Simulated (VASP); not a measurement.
Set up this calculation in VASP 6.6.1, as the native input.

| Quantity | Value |
| --- | --- |
| Task | single point |
| Functional | PBE |
| Potentials or basis | VASP PAW PBE potentials, release 64 (Li_sv, Tm_3, H), 4f in core |
| Cutoff | 750 eV |
| k mesh | 6 × 4 × 4 |
| Occupations | gaussian, width 0.1 eV |
| Spin | no spin polarisation |
| Dipole correction | no |
| Further INCAR settings | ALGO = Normal; EDIFF = 1e-06; NBANDS = 28 |

The structure of LiTmH4 lies in POSCAR:

```
LiTmH4
1.0
    3.4303937281      0.0375635822      0.0158339372
   -0.0669840856      5.6698163034      0.1727314900
   -0.0262412570     -0.1872875499      6.0760920443
Li Tm H
2 2 8
Direct
    1.1929190420      1.0047938220      1.0712790832
    0.6924612108      0.9952058676      0.5713034958
    0.1923655996      0.4630567645      0.7229777234
    0.6925120318      0.5369485757      0.2230169992
    0.6925779732      0.6930416198      0.6898906370
    0.1926590192      0.6317109703      0.4158827768
    0.6922311972      0.3376390665      0.5241415631
    0.1922438794      0.3069894377      0.1897921802
    0.6921935371      0.3682975555      0.9158097306
    0.6927814912      0.9138919254      0.2308457031
    0.1923193843      0.0861076816      0.7307366388
    0.1926188743      0.6623167135      0.0242067090
```

These files were run (other wordings do the same):

INCAR

```
ALGO = Normal ; EDIFF = 1E-6
ENCUT = 750 ; GGA = PE
GGA_COMPAT = F ; ISIF = 2
ISMEAR = 0 ; LASPH = T
LCHARG = F ; LMAXMIX = 6
LREAL = F ; LWAVE = F
NBANDS = 28 ; NELM = 200
PREC = Accurate ; SIGMA = 0.1
```

KPOINTS

```
k-points
0
Gamma
  6 4 4
```

Potentials or basis: VASP PAW PBE potentials, release 64 (Li_sv, Tm_3, H), 4f in core.

The run is started by

```bash
$ cat potpaw_PBE.64/Li_sv/POTCAR potpaw_PBE.64/Tm_3/POTCAR potpaw_PBE.64/H/POTCAR > POTCAR
$ mpirun -np 1 vasp_std > vasp.out
```

It gave:

```yaml
Pressure: 0.5 GPa
Largest_force: 0.029 eV/Å
Band_gap_on_the_k_mesh: 2.15 eV (least direct gap 2.91 eV)
```

Caveat: spin-orbit coupling is left out, which moves the levels of the heavy elements; the 4f electrons are frozen in the core, so they carry no moment and show no levels.

Run time: 2.2 min on 1 thread of Intel(R) Xeon(R) 6975P-C (Granite Rapids), with other jobs on the host, peak memory 0.47 GiB.
